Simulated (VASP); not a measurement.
Here is a VASP 6.6.1 calculation.

INCAR

```
SYSTEM = Ga3As2P
  PREC = Accurate
  ENCUT = 520
  EDIFF = 1E-6
  ISMEAR = -1
  SIGMA = 0.05
  LREAL = .FALSE.
  LASPH = .TRUE.
  NELM = 60
  ALGO = Normal
  ISIF = 2
  LWAVE = .FALSE.
  LCHARG = .FALSE.
  GGA = PS
  NBANDS = 66
  NELECT = 107.0
```

File KPOINTS:

```
Automatic mesh
0
G
  4 4 1
  0 0 0
```

The input POSCAR:

```
Ga3As2P
1.0
    2.8300000000     -2.8300000000      0.0000000000
    0.0000000000      2.8300000000     -2.8300000000
   11.0615690000     11.0615690000     11.0615690000
Ga As P
6 4 2
Direct
    0.0773530000      0.0066480000      0.9971830000
    0.0136940000      0.0433460000      0.5138760000
    0.3403080000      0.6763930000      0.1724060000
    0.3601020000      0.6777960000      0.6783490000
    0.6576860000      0.3355800000      0.3367270000
    0.7191460000      0.3621030000      0.8345020000
    0.0351050000      0.0036670000      0.1253050000
    0.0150650000      0.0075570000      0.6381200000
    0.3066210000      0.6825930000      0.3009800000
    0.6095310000      0.3076150000      0.4699230000
    0.3493490000      0.6698070000      0.8018060000
    0.6872820000      0.3380930000      0.9530510000
```

Potentials or basis: VASP PAW PBE potentials, release 64 (Ga_d, As, P).

The run is started by

```console
$ cat potpaw_PBE.64/Ga_d/POTCAR potpaw_PBE.64/As/POTCAR potpaw_PBE.64/P/POTCAR > POTCAR
$ mpirun -np 1 vasp_std > vasp.out
```

(1) Estimate the largest force.

Answers

(1) 2.779 eV/Å.

Caveat: the k points lie up to 0.45 Å⁻¹ apart, too coarse for converged energies and pressures of a metal; the cell carries a net charge on a neutralising background, which shifts energy and pressure; the PAW data sets were made with another functional, which shifts forces and pressure a little; an odd number of electrons without spin polarisation forces a metal; a magnetic or distorted state may lie lower.

The PBEsol single point behind this (12 atoms in its input) took 5.9 min (wall time) on one MPI rank of Intel Xeon Platinum 8375C (Ice Lake). The host was shared with other jobs.
